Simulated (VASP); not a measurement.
# SiC3 (P-1) in VASP: single point with PBE

Aim: the single point of SiC3 with PBE.

Everything below comes from runs of VASP 6.6.1. Logs are shortened: lines on timing, memory, paths and dates and some standing lists are left out, and cuts for length are marked.

## Step 1: The cell of the first run

The typed cell holds 8 atoms: a = 4.040 Å, b = 4.551 Å, c = 5.233 Å, α = 96.06°, β = 90.26°, γ = 90.26°.

## Step 2: Single point, PBE, collinear spin

File INCAR:

```
  PREC = Accurate
  ENCUT = 600
  EDIFF = 1E-6
  ISMEAR = 0
  SIGMA = 0.1
  LREAL = False
  LASPH = True
  NELM = 200
  ALGO = Normal
  ISIF = 2
  LWAVE = False
  LCHARG = True
  ISPIN = 2
  MAGMOM = 0 0 1 1 1 1 1 1
  LORBIT = 11
  GGA = PE
  LELF = True
  LVHAR = True
  NBANDS = 30
  GGA_COMPAT = False
```

File KPOINTS:

```
regular mesh
0
Gamma
  4 4 4
```

File POSCAR:

```
SiC3
1.0
    4.0397863940      0.0000000000      0.0000000000
   -0.0208290100      4.5508946474      0.0000000000
   -0.0235427464     -0.5521429521      5.2040069764
Si C
2 6
Direct
    0.9938011649      0.3206287101      0.1726684737
    0.0061988351      0.6793712899      0.8273315263
    0.4986995259      0.5906557247      0.9099548785
    0.5013004741      0.4093442753      0.0900451215
    0.9996876036      0.9934288896      0.3619397043
    0.9994617645      0.2574323390      0.8054141775
    0.0003123964      0.0065711104      0.6380602957
    0.0005382355      0.7425676610      0.1945858225
```

Potentials or basis: VASP PAW PBE potentials, release 64 (Si, C).

On the command line:

```sh
$ cat potpaw_PBE.64/Si/POTCAR potpaw_PBE.64/C/POTCAR > POTCAR
$ mpirun -np 1 vasp_std > vasp.out
```

OUTCAR:

```text
PREC = Accurate
   ENCUT = 600
   EDIFF = 1E-6
   ISMEAR = 0
   LREAL = False
   LASPH = True
   NELM = 200
   ISIF = 2
   ISPIN = 2
   LORBIT = 11
   GGA = PE

 ion  position               nearest neighbor table
   1  0.994  0.321  0.173-   5 1.87   8 1.91   6 1.91   4 2.08   4 2.14   2 2.56
   2  0.006  0.679  0.827-   7 1.87   6 1.91   8 1.91   3 2.08   3 2.14   1 2.56
   3  0.499  0.591  0.910-   4 1.32   2 2.08   2 2.14
   4  0.501  0.409  0.090-   3 1.32   1 2.08   1 2.14
   5  1.000  0.993  0.362-   8 1.36   7 1.44   1 1.87
   6  0.999  0.257  0.805-   7 1.36   2 1.91   1 1.91
   7  0.000  0.007  0.638-   6 1.36   5 1.44   2 1.87
   8  0.001  0.743  0.195-   5 1.36   1 1.91   2 1.91

  LATTYP: Found a triclinic cell.
 ALAT       =     6.0714628012
 B/A-ratio  =     0.6653728313
 C/A-ratio  =     0.8619453332
 COS(alpha) =     0.0044986692
 COS(beta)  =     0.0820606367
 COS(gamma) =     0.6619421901

  Lattice vectors:

 A1 = (   4.0189573840,   4.5508946474,   0.0000000000)
 A2 = (   4.0397863940,   0.0000000000,   0.0000000000)
 A3 = (   0.0235427464,   0.5521429521,  -5.2040069764)

Analysis of symmetry for initial positions (statically):
=====================================================================
 Subroutine PRICEL returns:
 Original cell was already a primitive cell.

 Routine SETGRP: Setting up the symmetry group for a
 triclinic supercell.

 Subroutine GETGRP returns: Found  2 space group operations
 (whereof  2 operations were pure point group operations)
 out of a pool of  2 trial point group operations.

The static configuration has the point symmetry S_2 .

Analysis of symmetry for dynamics (positions and initial velocities):
=====================================================================
 Subroutine PRICEL returns:
 Original cell was already a primitive cell.

 Routine SETGRP: Setting up the symmetry group for a
 triclinic supercell.

 Subroutine GETGRP returns: Found  2 space group operations
 (whereof  2 operations were pure point group operations)
 out of a pool of  2 trial point group operations.

The dynamic configuration has the point symmetry S_2 .

Analysis of structural, dynamic, and magnetic symmetry:
=====================================================================
 Subroutine PRICEL returns:
 Original cell was already a primitive cell.

 Routine SETGRP: Setting up the symmetry group for a
 triclinic supercell.

 Subroutine GETGRP returns: Found  2 space group operations
 (whereof  2 operations were pure point group operations)
 out of a pool of  2 trial point group operations.

The overall configuration has the point symmetry S_2 .

 Subroutine INISYM returns: Found  2 space group operations
 (whereof  2 operations are pure point group operations),
 and found     1 'primitive' translations

----------------------------------------------------------------------------------------

                                     Primitive cell

  volume of cell :      95.6738

  direct lattice vectors                    reciprocal lattice vectors
     4.039786394  0.000000000  0.000000000     0.247537840  0.001132957  0.001240059
    -0.020829010  4.550894647  0.000000000     0.000000000  0.219737014  0.023314005
    -0.023542746 -0.552142952  5.204006976     0.000000000  0.000000000  0.192159619

  length of vectors
     4.039786394  4.550942313  5.233269027     0.247543539  0.220970356  0.192159619

  position of ions in fractional coordinates (direct lattice)
     0.993801165  0.320628710  0.172668474
     0.006198835  0.679371290  0.827331526
     0.498699526  0.590655725  0.909954879
     0.501300474  0.409344275  0.090045121
     0.999687604  0.993428890  0.361939704
     0.999461764  0.257432339  0.805414177
     0.000312396  0.006571110  0.638060296
     0.000538236  0.742567661  0.194585823

  ion indices of the primitive-cell ions
   primitive index   ion index
                 1           1
                 2           2
                 3           3
                 4           4
                 5           5
                 6           6
                 7           7
                 8           8

----------------------------------------------------------------------------------------

 KPOINTS: regular mesh

Automatic generation of k-mesh.
 Grid dimensions read from file:
 generate k-points for:    4    4    4

 Generating k-lattice:

  Cartesian coordinates                     Fractional coordinates (reciprocal lattice)
     0.061884460  0.000283239  0.000310015     0.250000000  0.000000000 -0.000000000
     0.000000000  0.054934253  0.005828501     0.000000000  0.250000000  0.000000000
     0.000000000  0.000000000  0.048039905     0.000000000  0.000000000  0.250000000

  Length of vectors
     0.061885885  0.055242589  0.048039905

  Shift w.r.t. Gamma in fractional coordinates (k-lattice)
     0.000000000  0.000000000  0.000000000

 Subroutine IBZKPT returns following result:
 ===========================================

 Found     36 irreducible k-points:

 Following reciprocal coordinates:
            Coordinates               Weight
  0.000000  0.000000  0.000000      1.000000
  0.250000 -0.000000  0.000000      2.000000
  0.500000 -0.000000  0.000000      1.000000
  0.000000  0.250000  0.000000      2.000000
  0.250000  0.250000  0.000000      2.000000
  0.500000  0.250000  0.000000      2.000000
[... 16 lines left out ...]
  0.000000 -0.250000  0.250000      2.000000
  0.250000 -0.250000  0.250000      2.000000
 [... further k-points ...]
   k-points           NKPTS =     36   k-points in BZ     NKDIM =     36   number of bands    NBANDS=     30
   number of dos      NEDOS =    301   number of ions     NIONS =      8
   total plane-waves  NPLWV =  48384
   dimension x,y,z NGX =    32 NGY =   36 NGZ =   42
   dimension x,y,z NGXF=    64 NGYF=   72 NGZF=   84
   ions per type =               2   6
   NGX,Y,Z   is equivalent  to a cutoff of  13.17, 13.15, 13.34 a.u.
   NGXF,Y,Z  is equivalent  to a cutoff of  26.34, 26.30, 26.68 a.u.
 SYSTEM =  unknown system
   PREC   = accura    normal or accurate (medium, high low for compatibility)
   ISTART =      0    job   : 0-new  1-cont  2-samecut
   ICHARG =      2    charge: 1-file 2-atom 10-const
   ISPIN  =      2    spin polarized calculation?
   LNONCOLLINEAR =      F non collinear calculations
   LSORBIT =      F    spin-orbit coupling
   LASPH  =      T    aspherical Exc in radial PAW
   ENCUT  =  600.0 eV  44.10 Ry    6.64 a.u.   8.07  9.09 10.45*2*pi/ulx,y,z
   NELM   =    200;   NELMIN=  2; NELMDL= -5     # of ELM steps
   EDIFF  = 0.1E-05   stopping-criterion for ELM
   LREAL  =      F    real-space projection
   EDIFFG = 0.1E-04   stopping-criterion for IOM
   NSW    =      0    number of steps for IOM
   IBRION =     -1    ionic relax: 0-MD 1-quasi-New 2-CG
   NFREE  =      0    steps in history (QN), initial steepest desc. (CG)
   ISIF   =      2    stress and relaxation
   ISYM   =      2    0-nonsym 1-usesym 2-fastsym
   POTIM  = 0.5000    time-step for ionic-motion
   TEBEG  =    0.0;   TEEND  =   0.0 temperature during run
   PSTRESS=    0.0 pullay stress
   NELECT =      32.0000    total number of electrons
   NUPDOWN=      -1.0000    fix difference up-down
   EMIN   =  10.00;   EMAX   =-10.00  energy-range for DOS
   EFERMI =   0.00;   METHOD = LEGACY
   ISMEAR =     0;   SIGMA  =   0.10  broadening in eV -4-tet -1-fermi 0-gaus
   EFERMI_NEDOS =   21; number of points for ismear=-14 and -15
   IALGO  =     38    algorithm
   IMIX   =      4    mixing-type and parameters
     AMIX     =   0.40;   BMIX     =  1.00
     AMIX_MAG =   1.60;   BMIX_MAG =  1.00
  volume/ion in A,a.u.               =      11.96        80.70
  Fermi-wavevector in a.u.,A,eV,Ry     =   1.136389  2.147464 17.570301  1.291381
  Thomas-Fermi vector in A             =   2.273094
   LORBIT       =     11    0 simple, 1 ext, 2 COOP (PROOUT), +10 PAW based schemes
   GGA     = PE    functional components
   LHFCALC =     F    Hartree Fock is set to
   AEXX    =    0.0000 exact exchange contribution
   IVDW    =     0    specifies the selected vdW correction
   LEPSILON=     F    determine dielectric tensor
   LRPA    =     F    only Hartree local field effects (RPA)
 spin polarized calculation
 Gauss-broadening in eV      SIGMA  =   0.10
  energy-cutoff  :      600.00
  volume of cell :       95.67
 maximum number of plane-waves:      3210
   NGX = 17   NGY = 19   NGZ = 21

 number of electron      31.9999997 magnetization      -0.0000299

 number of electron      31.9999997 magnetization       0.0000161

 Free energy of the ion-electron system (eV)
  ---------------------------------------------------
  ext. energy  EPLUGINS =         0.00000000
  ---------------------------------------------------
  free energy    TOTEN  =       -58.79055831 eV

  energy without entropy =      -58.77853594  energy(sigma->0) =      -58.78454712

 E-fermi :   4.0335     XC(G=0):  -9.6887

 val. band max:        4.0106582866   @ k =   0.2500   0.2500   0.5000
 cond. band min:       4.0604632498   @ k =   0.2500  -0.0000   0.0000
 fundamental gap:      0.0498049631
 Fermi energy:         4.0334651969

 spin component 1

 k-point     1 :       0.0000    0.0000    0.0000
  band No.  band energies     occupation
      1     -12.5339      1.00000
      2     -10.2165      1.00000
      3      -9.3374      1.00000
      4      -6.0659      1.00000
      5      -4.7129      1.00000
      6      -3.3127      1.00000
[... 20 lines left out ...]
     27      12.5983      0.00000
     28      13.2109      0.00000
[... 683 lines left out ...]
 k-point    24 :       0.2500   -0.2500    0.2500
  band No.  band energies     occupation
      1     -11.9610      1.00000
      2     -10.3967      1.00000
      3      -9.5083      1.00000
      4      -7.3512      1.00000
      5      -4.6916      1.00000
      6      -3.9811      1.00000
[... 20 lines left out ...]
     27      13.2993      0.00000
     28      14.3380      0.00000

 [... further k-points ...]

 spin component 2

 k-point     1 :       0.0000    0.0000    0.0000
  band No.  band energies     occupation
      1     -12.5339      1.00000
      2     -10.2165      1.00000
      3      -9.3374      1.00000
      4      -6.0659      1.00000
      5      -4.7129      1.00000
      6      -3.3128      1.00000
[... 20 lines left out ...]
     27      12.5983      0.00000
     28      13.2109      0.00000
[... 683 lines left out ...]
 k-point    24 :       0.2500   -0.2500    0.2500
  band No.  band energies     occupation
      1     -11.9609      1.00000
      2     -10.3967      1.00000
      3      -9.5083      1.00000
      4      -7.3512      1.00000
      5      -4.6916      1.00000
      6      -3.9811      1.00000
[... 20 lines left out ...]
     27      13.2993      0.00000
     28      14.3380      0.00000

 [... further k-points ...]

 [bands above 28 left out]

------------------------ aborting loop because EDIFF is reached ----------------------------------------

  FORCE on cell =-STRESS in cart. coord.  units (eV):
  Direction    XX          YY          ZZ          XY          YZ          ZX
  --------------------------------------------------------------------------------------
  -------------------------------------------------------------------------------------
  Total       -0.7438711      0.6532138      0.1905467     -0.0413243     -0.3720200     -0.0315236
  in kB      -12.4570509     10.9388809      3.1909426     -0.6920277     -6.2299386     -0.5279026
  external PRESSURE =       0.5575909 kB  Pullay stress =       0.0000000 kB

 VOLUME and BASIS-vectors are now :
 -----------------------------------------------------------------------------
  energy-cutoff  :      600.00
  volume of cell :       95.67
      direct lattice vectors                 reciprocal lattice vectors
     4.039786394  0.000000000  0.000000000     0.247537840  0.001132957  0.001240059
    -0.020829010  4.550894647  0.000000000     0.000000000  0.219737014  0.023314005
    -0.023542746 -0.552142952  5.204006976     0.000000000  0.000000000  0.192159619

 POSITION                                       TOTAL-FORCE (eV/Angst)
 -----------------------------------------------------------------------------------
      4.00400      1.36381      0.89857         0.018182      0.098700     -0.018301
     -0.00859      2.63494      4.30544        -0.018182     -0.098700      0.018301
      1.98091      2.18559      4.73541         0.031655      0.456286     -0.440070
      2.01450      1.81316      0.46860        -0.031655     -0.456286      0.440070
      4.00931      4.32115      1.88354        -0.013726      0.203068      0.259730
      4.01329      0.72684      4.19138         0.010032      0.325491      0.192620
     -0.01390     -0.32240      3.32047         0.013726     -0.203068     -0.259730
     -0.01787      3.27191      1.01263        -0.010032     -0.325491     -0.192620
 -----------------------------------------------------------------------------------
    total drift:                                0.000000      0.000000     -0.000000

  FREE ENERGIE OF THE ION-ELECTRON SYSTEM (eV)
  ---------------------------------------------------
  free  energy   TOTEN  =       -58.7905583050 eV

  energy  without entropy=      -58.7785359378  energy(sigma->0) =      -58.78454712

 total charge

# of ion       s       p       d       tot
------------------------------------------
    1        0.708   0.922   0.000   1.630
    2        0.708   0.922   0.000   1.630
    3        0.917   1.555   0.000   2.472
    4        0.917   1.555   0.000   2.472
    5        0.859   1.730   0.000   2.589
    6        0.899   1.596   0.000   2.495
    7        0.859   1.730   0.000   2.589
    8        0.899   1.596   0.000   2.495
--------------------------------------------------
tot          6.765  11.606   0.000  18.371

 magnetization (x)

# of ion       s       p       d       tot
------------------------------------------
    1       -0.000  -0.000   0.000  -0.000
    2       -0.000  -0.000   0.000  -0.000
    3       -0.000  -0.000   0.000  -0.000
    4       -0.000  -0.000   0.000  -0.000
    5        0.000  -0.000   0.000   0.000
    6        0.000  -0.000   0.000  -0.000
    7        0.000  -0.000   0.000   0.000
    8        0.000  -0.000   0.000  -0.000
--------------------------------------------------
tot         -0.000  -0.000   0.000  -0.000
```

It took 4.1 min on 1 thread of Oxide Virtual Turin-like, shared host; peak memory 0.32 GiB.

Results:

- Free energy: -58.7906 eV
- Pressure: 0.1 GPa
- Largest force: 0.635 eV/Å
- Band gap on the k mesh: zero (filled and empty bands overlap)
- Net moment: 0.00 μB per cell
- Valence electrons inside the program's atomic spheres: Si 1.63; C 2.47, 2.59, 2.50 (each value once)

Forces in eV/Å, atoms in the order of the input:
```
Si   0.018  0.099 -0.018
Si  -0.018 -0.099  0.018
C    0.032  0.456 -0.440
C   -0.032 -0.456  0.440
C   -0.014  0.203  0.260
C    0.010  0.325  0.193
C    0.014 -0.203 -0.260
C   -0.010 -0.325 -0.193
```

Caveat: the k points lie up to 0.39 Å⁻¹ apart, too coarse for converged energies and pressures of a metal.

The gap in the log of VASP goes by the Fermi energy; the results here count the filled bands.